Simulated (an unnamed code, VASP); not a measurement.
**One calculation of Al, two programs**

INCAR

```
SYSTEM = Al
PREC = Accurate
ENCUT = 520
EDIFF = 1E-7
ISMEAR = 0
SIGMA = 0.15
LREAL = .False.
LASPH = .True.
NELM = 100
ALGO = Fast
ISIF = 2
LWAVE = .False.
LCHARG = .False.
GGA = PE
NBANDS = 22
```

Contents of KPOINTS:

```
regular mesh
0
Gamma
  10 10 10
  0 0 0
```

File POSCAR:

```
Al
1.0
    3.2349246271     -3.2349246271     -3.2349246271
   -3.2349246271      3.2349246271     -3.2349246271
    3.2349246271      3.2349246271      3.2349246271
Al
8
Direct
    0.3176155342      0.3540924274     -0.3282920384
    0.5000000000      0.0000000000      0.0000000000
    0.0000000000      0.5000000000      0.0000000000
    0.0000000000      0.0000000000      0.0000000000
    0.5000000000      0.5000000000      0.5000000000
    0.5000000000      0.0000000000      0.5000000000
    0.0000000000      0.5000000000      0.5000000000
    0.0000000000      0.0000000000      0.5000000000
```

Input for the unnamed code:

```yaml
crystal:
  lattice:
    - [3.2349246271, -3.2349246271, -3.2349246271]
    - [-3.2349246271, 3.2349246271, -3.2349246271]
    - [3.2349246271, 3.2349246271, 3.2349246271]
  atoms:
    - { symbol: Al, position: [0.3176155342, 0.3540924274, -0.3282920384] }
    - { symbol: Al, position: [0.5, 0.0, 0.0] }
    - { symbol: Al, position: [0.0, 0.5, 0.0] }
    - { symbol: Al, position: [0.0, 0.0, 0.0] }
    - { symbol: Al, position: [0.5, 0.5, 0.5] }
    - { symbol: Al, position: [0.5, 0.0, 0.5] }
    - { symbol: Al, position: [0.0, 0.5, 0.5] }
    - { symbol: Al, position: [0.0, 0.0, 0.5] }
basis:
  ecutwfc: 420
kpoints:
  mp_grid: { grid: [10, 10, 10] }
hamiltonian:
  xc: pbe
  pseudopotentials: { kind: paw, paw: { folder: soft_1 } }
scf:
  occupations: { method: gaussian, width: 0.15 }
output:
  forces: true
  stress: true
  eigenvalues: true
```

Alike in both runs: task single point; functional PBE; k mesh 10 × 10 × 10; occupations gaussian, width 0.15 eV; no spin polarisation.

```csv
,VASP,unnamed code
version,VASP 6.6.1,unnamed code
potentials or method,"VASP PAW PBE potentials, release 64 (Al)","scalar-relativistic, plane waves, PAW"
plane-wave cutoff (eV),520,420
valence electrons in the cell,24,24
```

```tsv
	VASP	unnamed code	unnamed code less VASP
gap on the k mesh at the Fermi level (eV)	none	none	-
pressure (GPa)	22.6	22.6	0.00
traceless stress, the component that is largest in VASP (GPa)	27.26	27.31	+0.048
rms of the force components (eV/Å)	5.310	5.312	+0.0021
```

Atom by atom the forces differ by 0.006 eV/Å (rms over components). A gap of «none» marks a metal or a gap that the smearing closes. The functional is the same, so the differences come from potentials, cutoffs and numerics.

Cost of the runs:

- unnamed code: 18 s of wall time on 4 threads of an AMD EPYC 7R43 (Zen 3), started by `dft run input.yaml --threads 4 --pin off --max-ram 8192MiB --backend cpu --events-out ev --progress --plain --runs-dir out`.

Each time is that of a single run on a host shared with other jobs, which can slow it. A run may also have computed things that aren't shown. The unnamed code was a development build.
